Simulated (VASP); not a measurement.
A run of VASP 6.6.1:

Contents of INCAR:

```
SYSTEM = GaSb
ALGO = Normal
EDIFF = 1E-6
ENCUT = 520
ISIF = 2
ISMEAR = 0
LASPH = .True.
LCHARG = .False.
LREAL = .False.
LWAVE = .False.
NBANDS = 16
NELM = 60
PREC = Accurate
SIGMA = 0.15
```

KPOINTS

```
k-points
0
Gamma
  16 16 16
  0 0 0
```

POSCAR

```
GaSb
1.0
   -2.5020000000      2.5020000000      1.6617500000
    2.5020000000     -2.5020000000      1.6617500000
    2.5020000000      2.5020000000     -1.6617500000
Ga Sb
1 1
Direct
    0.2500000000      0.7500000000      0.5000000000
    0.0000000000      0.0000000000      0.0000000000
```

Potentials or basis: VASP PAW LDA potentials, release 64 (Ga_d, Sb).

The run is started by

```bash
$ cat potpaw_LDA.64/Ga_d/POTCAR potpaw_LDA.64/Sb/POTCAR > POTCAR
$ mpirun -np 1 vasp_std > vasp.out
```

Hardware: 1 thread of Intel(R) Xeon(R) 6975P-C (Granite Rapids), with other jobs on the host.

Task: Estimate the wall time of this run.

Result: Wall time 80 s on 1 thread of Intel(R) Xeon(R) 6975P-C (Granite Rapids) (shared host), peak memory 0.34 GiB. Counts: scf iterations 11, k points 349.
